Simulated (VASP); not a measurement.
# Ho (Im-3m) in VASP: single point with LDA

Aim: the single point of Ho with LDA.

Program: VASP 6.6.1. These are calculated values, not measurements. Logs are shortened: lines on timing, memory, paths and dates and some standing lists are left out, and cuts for length are marked.

## (1) The cell of the first run

It takes space group Im-3m (No. 229, cubic). The conventional cell has a = 3.981 Å, b = 3.981 Å, c = 3.981 Å, α = 90.00°, β = 90.00°, γ = 90.00°. Within 4.5 Å of Ho (site symmetry m-3m) lie 14 Ho at 3.45 to 3.98 Å.

This isn't the form of Ho at room conditions, which is hcp.

## (2) Single point, LDA, collinear spin, ferromagnetic start

INCAR

```
SYSTEM = Ho
PREC     = Accurate       ! precision mode
ENCUT    = 600            ! plane-wave cutoff, eV
EDIFF    = 1E-6           ! SCF threshold, eV
ISMEAR   = -1             ! smearing method
SIGMA    = 0.1            ! smearing width, eV
LREAL    = .FALSE.        ! projectors in reciprocal space
LASPH    = .TRUE.         ! aspherical terms in the spheres
NELM     = 200            ! most SCF steps
ALGO     = Normal         ! electronic algorithm
ISIF     = 2              ! what is computed and relaxed
LWAVE    = .FALSE.        ! write WAVECAR
LCHARG   = .FALSE.        ! write CHGCAR
ISPIN    = 2              ! spin polarisation
MAGMOM   = 2.8            ! initial moments
LORBIT   = 11             ! projections on sites
LMAXMIX  = 6              ! l up to which the mixer works
GGA      = CA             ! functional
NBANDS   = 20             ! bands
GGA_COMPAT= .FALSE.
```

KPOINTS

```
regular mesh
0
G
  11 11 11
  0 0 0
```

POSCAR

```
Ho
1.0
    3.4476770270     -0.0000000191     -0.0000000331
   -1.1492256577      3.2505010799     -0.0000000331
   -1.1492256577     -1.6252504922      2.8150165378
Ho
1
Direct
    0.0000000000      0.0000000000      0.0000000000
```

Potentials or basis: VASP PAW PBE potentials, release 64 (Ho).

Launch:

```console
> cat potpaw_PBE.64/Ho/POTCAR > POTCAR
> mpirun -np 1 vasp_std > vasp.out
```

OUTCAR:

```text
SYSTEM = Ho
   PREC = Accurate
   ENCUT = 600
   EDIFF = 1E-6
   ISMEAR = -1
   LREAL = .FALSE.
   LASPH = .TRUE.
   NELM = 200
   ISIF = 2
   ISPIN = 2
   LORBIT = 11
   GGA = CA

 ion  position               nearest neighbor table
   1  0.000  0.000  0.000-

  LATTYP: Found a body centered cubic cell.
 ALAT       =     3.9810345193

  Lattice vectors:

 A1 = (   3.4476770270,  -0.0000000191,  -0.0000000331)
 A2 = (  -1.1492256577,   3.2505010799,  -0.0000000331)
 A3 = (  -1.1492256577,  -1.6252504922,   2.8150165378)

Analysis of symmetry for initial positions (statically):
=====================================================================
 Subroutine PRICEL returns:
 Original cell was already a primitive cell.

 Routine SETGRP: Setting up the symmetry group for a
 body centered cubic supercell.

 Subroutine GETGRP returns: Found 48 space group operations
 (whereof 48 operations were pure point group operations)
 out of a pool of 48 trial point group operations.

The static configuration has the point symmetry O_h .

Analysis of symmetry for dynamics (positions and initial velocities):
=====================================================================
 Subroutine PRICEL returns:
 Original cell was already a primitive cell.

 Routine SETGRP: Setting up the symmetry group for a
 body centered cubic supercell.

 Subroutine GETGRP returns: Found 48 space group operations
 (whereof 48 operations were pure point group operations)
 out of a pool of 48 trial point group operations.

The dynamic configuration has the point symmetry O_h .

Analysis of structural, dynamic, and magnetic symmetry:
=====================================================================
 Subroutine PRICEL returns:
 Original cell was already a primitive cell.

 Routine SETGRP: Setting up the symmetry group for a
 body centered cubic supercell.

 Subroutine GETGRP returns: Found 48 space group operations
 (whereof 48 operations were pure point group operations)
 out of a pool of 48 trial point group operations.

The overall configuration has the point symmetry O_h .

 Subroutine INISYM returns: Found 48 space group operations
 (whereof 48 operations are pure point group operations),
 and found     1 'primitive' translations

----------------------------------------------------------------------------------------

                                     Primitive cell

  volume of cell :      31.5470

  direct lattice vectors                    reciprocal lattice vectors
     3.447677027 -0.000000019 -0.000000033     0.290050373  0.102548293  0.177618848
    -1.149225658  3.250501080 -0.000000033     0.000000003  0.307644879  0.177618848
    -1.149225658 -1.625250492  2.815016538     0.000000003  0.000000005  0.355237704

  length of vectors
     3.447677027  3.447677027  3.447677027     0.355237704  0.355237704  0.355237704

  position of ions in fractional coordinates (direct lattice)
     0.000000000  0.000000000  0.000000000

  ion indices of the primitive-cell ions
   primitive index   ion index
                 1           1

----------------------------------------------------------------------------------------

 KPOINTS: regular mesh

Automatic generation of k-mesh.
 Grid dimensions read from file:
 generate k-points for:   11   11   11

 Generating k-lattice:

  Cartesian coordinates                     Fractional coordinates (reciprocal lattice)
     0.026368216  0.009322572  0.016147168     0.090909091 -0.000000000 -0.000000000
     0.000000000  0.027967716  0.016147168     0.000000000  0.090909091 -0.000000000
     0.000000000  0.000000000  0.032294337    -0.000000000  0.000000000  0.090909091

  Length of vectors
     0.032294337  0.032294337  0.032294337

  Shift w.r.t. Gamma in fractional coordinates (k-lattice)
     0.000000000  0.000000000  0.000000000

 Subroutine IBZKPT returns following result:
 ===========================================

 Found     56 irreducible k-points:

 Following reciprocal coordinates:
            Coordinates               Weight
  0.000000  0.000000  0.000000      1.000000
  0.090909 -0.000000  0.000000     12.000000
  0.181818 -0.000000  0.000000     12.000000
  0.272727 -0.000000  0.000000     12.000000
  0.363636 -0.000000  0.000000     12.000000
  0.454545 -0.000000  0.000000     12.000000
[... 16 lines left out ...]
  0.272727  0.181818  0.090909     48.000000
  0.363636  0.181818  0.090909     24.000000
 [... further k-points ...]
   k-points           NKPTS =     56   k-points in BZ     NKDIM =     56   number of bands    NBANDS=     20
   number of dos      NEDOS =    301   number of ions     NIONS =      1
   total plane-waves  NPLWV =  21952
   dimension x,y,z NGX =    28 NGY =   28 NGZ =   28
   dimension x,y,z NGXF=    56 NGYF=   56 NGZF=   56
   ions per type =               1
   NGX,Y,Z   is equivalent  to a cutoff of  13.50, 13.50, 13.50 a.u.
   NGXF,Y,Z  is equivalent  to a cutoff of  27.00, 27.00, 27.00 a.u.
 SYSTEM =  Ho
   PREC   = accura    normal or accurate (medium, high low for compatibility)
   ISTART =      0    job   : 0-new  1-cont  2-samecut
   ICHARG =      2    charge: 1-file 2-atom 10-const
   ISPIN  =      2    spin polarized calculation?
   LNONCOLLINEAR =      F non collinear calculations
   LSORBIT =      F    spin-orbit coupling
   LASPH  =      T    aspherical Exc in radial PAW
   ENCUT  =  600.0 eV  44.10 Ry    6.64 a.u.   6.89  6.89  6.89*2*pi/ulx,y,z
   NELM   =    200;   NELMIN=  2; NELMDL= -5     # of ELM steps
   EDIFF  = 0.1E-05   stopping-criterion for ELM
   LREAL  =      F    real-space projection
   EDIFFG = 0.1E-04   stopping-criterion for IOM
   NSW    =      0    number of steps for IOM
   IBRION =     -1    ionic relax: 0-MD 1-quasi-New 2-CG
   NFREE  =      0    steps in history (QN), initial steepest desc. (CG)
   ISIF   =      2    stress and relaxation
   ISYM   =      2    0-nonsym 1-usesym 2-fastsym
   POTIM  = 0.5000    time-step for ionic-motion
   TEBEG  =    0.0;   TEEND  =   0.0 temperature during run
   PSTRESS=    0.0 pullay stress
   NELECT =      21.0000    total number of electrons
   NUPDOWN=      -1.0000    fix difference up-down
   EMIN   =  10.00;   EMAX   =-10.00  energy-range for DOS
   EFERMI =   0.00;   METHOD = LEGACY
   ISMEAR =    -1;   SIGMA  =   0.10  broadening in eV -4-tet -1-fermi 0-gaus
   EFERMI_NEDOS =   21; number of points for ismear=-14 and -15
   IALGO  =     38    algorithm
   IMIX   =      4    mixing-type and parameters
     AMIX     =   0.40;   BMIX     =  1.00
     AMIX_MAG =   1.60;   BMIX_MAG =  1.00
  volume/ion in A,a.u.               =      31.55       212.89
  Fermi-wavevector in a.u.,A,eV,Ry     =   1.429427  2.701225 27.800262  2.043262
  Thomas-Fermi vector in A             =   2.549382
   LORBIT       =     11    0 simple, 1 ext, 2 COOP (PROOUT), +10 PAW based schemes
   GGA     = CA    functional components
   LHFCALC =     F    Hartree Fock is set to
   AEXX    =    0.0000 exact exchange contribution
   IVDW    =     0    specifies the selected vdW correction
   LEPSILON=     F    determine dielectric tensor
   LRPA    =     F    only Hartree local field effects (RPA)
 spin polarized calculation
  energy-cutoff  :      600.00
  volume of cell :       31.55
 maximum number of plane-waves:      1063
   NGX = 13   NGY = 13   NGZ = 13

 number of electron      20.9999997 magnetization       3.3352670

 Free energy of the ion-electron system (eV)
  ---------------------------------------------------
  ext. energy  EPLUGINS =         0.00000000
  ---------------------------------------------------
  free energy    TOTEN  =        -6.61090662 eV

  energy without entropy =       -6.18908975  energy(sigma->0) =       -6.39999818

 E-fermi :   2.3065     XC(G=0): -10.3908

 val. band max:        2.3065169220   @ k =  -0.2727   0.3636   0.0909
 cond. band min:       2.3065702456   @ k =  -0.3636   0.3636   0.0909
 fundamental gap:      0.0000533236
 Fermi energy:         2.3065365609

 spin component 1

 k-point     1 :       0.0000    0.0000    0.0000
  band No.  band energies     occupation
      1     -45.4943      1.00000
      2     -20.3532      1.00000
      3     -20.3532      1.00000
      4     -20.3532      1.00000
      5      -2.8206      1.00000
      6      -0.1593      1.00000
[... 12 lines left out ...]
     19      13.5995      0.00000
     20      13.5995      0.00000

 k-point     2 :       0.0909   -0.0000    0.0000
  band No.  band energies     occupation
      1     -45.4899      1.00000
      2     -20.4103      1.00000
      3     -20.3709      1.00000
      4     -20.3535      1.00000
      5      -2.5788      1.00000
      6      -0.1572      1.00000
[... 498 lines left out ...]
 k-point    24 :       0.3636    0.1818    0.0909
  band No.  band energies     occupation
      1     -45.4366      1.00000
      2     -20.9054      1.00000
      3     -20.6567      1.00000
      4     -20.4620      1.00000
      5      -0.2460      1.00000
      6      -0.2123      1.00000
[... 12 lines left out ...]
     19      12.4965      0.00000
     20      13.5962      0.00000

 [... further k-points ...]

 spin component 2

 k-point     1 :       0.0000    0.0000    0.0000
  band No.  band energies     occupation
      1     -44.1499      1.00000
      2     -19.3719      1.00000
      3     -19.3719      1.00000
      4     -19.3719      1.00000
      5      -2.7653      1.00000
      6       2.1220      0.86356
[... 12 lines left out ...]
     19      13.6791      0.00000
     20      13.6791      0.00000

 k-point     2 :       0.0909   -0.0000    0.0000
  band No.  band energies     occupation
      1     -44.1450      1.00000
      2     -19.4360      1.00000
      3     -19.3913      1.00000
      4     -19.3723      1.00000
      5      -2.5173      1.00000
      6       2.1169      0.86947
[... 498 lines left out ...]
 k-point    24 :       0.3636    0.1818    0.0909
  band No.  band energies     occupation
      1     -44.0849      1.00000
      2     -19.9869      1.00000
      3     -19.7094      1.00000
      4     -19.4939      1.00000
      5       1.4375      0.99983
      6       2.1575      0.81617
[... 12 lines left out ...]
     19      12.7244      0.00000
     20      13.9347      0.00000

 [... further k-points ...]

------------------------ aborting loop because EDIFF is reached ----------------------------------------

  FORCE on cell =-STRESS in cart. coord.  units (eV):
  Direction    XX          YY          ZZ          XY          YZ          ZX
  --------------------------------------------------------------------------------------
  -------------------------------------------------------------------------------------
  Total       -0.5045807     -0.5045807     -0.5045807      0.0000000      0.0000000      0.0000000
  in kB      -25.6261517    -25.6261517    -25.6261517      0.0000000      0.0000000      0.0000000
  external PRESSURE =     -25.6261517 kB  Pullay stress =       0.0000000 kB

 VOLUME and BASIS-vectors are now :
 -----------------------------------------------------------------------------
  energy-cutoff  :      600.00
  volume of cell :       31.55
      direct lattice vectors                 reciprocal lattice vectors
     3.447677027 -0.000000019 -0.000000033     0.290050373  0.102548293  0.177618848
    -1.149225658  3.250501080 -0.000000033     0.000000003  0.307644879  0.177618848
    -1.149225658 -1.625250492  2.815016538     0.000000003  0.000000005  0.355237704

 POSITION                                       TOTAL-FORCE (eV/Angst)
 -----------------------------------------------------------------------------------
      0.00000      0.00000      0.00000         0.000000     -0.000000      0.000000
 -----------------------------------------------------------------------------------
    total drift:                               -0.000000      0.000000     -0.000000

  FREE ENERGIE OF THE ION-ELECTRON SYSTEM (eV)
  ---------------------------------------------------
  free  energy   TOTEN  =        -6.6109066154 eV

  energy  without entropy=       -6.1890897478  energy(sigma->0) =       -6.39999818

 total charge

# of ion       s       p       d       f       tot
--------------------------------------------------
    1        2.125   5.685   0.398  10.368  18.576

 magnetization (x)

# of ion       s       p       d       f       tot
--------------------------------------------------
    1        0.004  -0.029  -0.010   3.403   3.369
```

Run time: 3.5 min. Hardware: 1 thread of Intel Xeon 8481C, shared host; peak memory 0.21 GiB.

What came out:

```
Free energy                                           : -6.6109 eV
Pressure                                              : -2.6 GPa
Net moment                                            : 3.34 μB per cell
Site moments                                          : Ho +3.37 μB
Valence electrons inside the program's atomic spheres : Ho 18.58
```

Levels at points of the mesh, in eV from the Fermi level:
Spin up:
```csv
k point,band 8,band 9,band 10,band 11,band 12,band 13,band 14,band 15,band 16,band 17
"(0.00, 0.00, 0.00)",-2.47,-2.44,-2.44,-2.44,-2.38,2.25,2.25,2.25,4.47,4.47
```
Spin down:
| k point | band 5 | band 6 | band 7 | band 8 | band 9 | band 10 | band 11 | band 12 |
| --- | --- | --- | --- | --- | --- | --- | --- | --- |
| (0.00, 0.00, 0.00) | -5.07 | -0.18 | -0.18 | -0.18 | 0.11 | 0.11 | 0.11 | 0.21 |

Caveat: the magnetic or orbital state may not be the lowest; the PAW data sets were made with another functional, which shifts forces and pressure a little; spin-orbit coupling is left out, which moves the levels of the heavy elements; semilocal functionals describe open f shells poorly, which spoils levels, moments and volumes. The state reached can hang on the start; a lower one may exist.
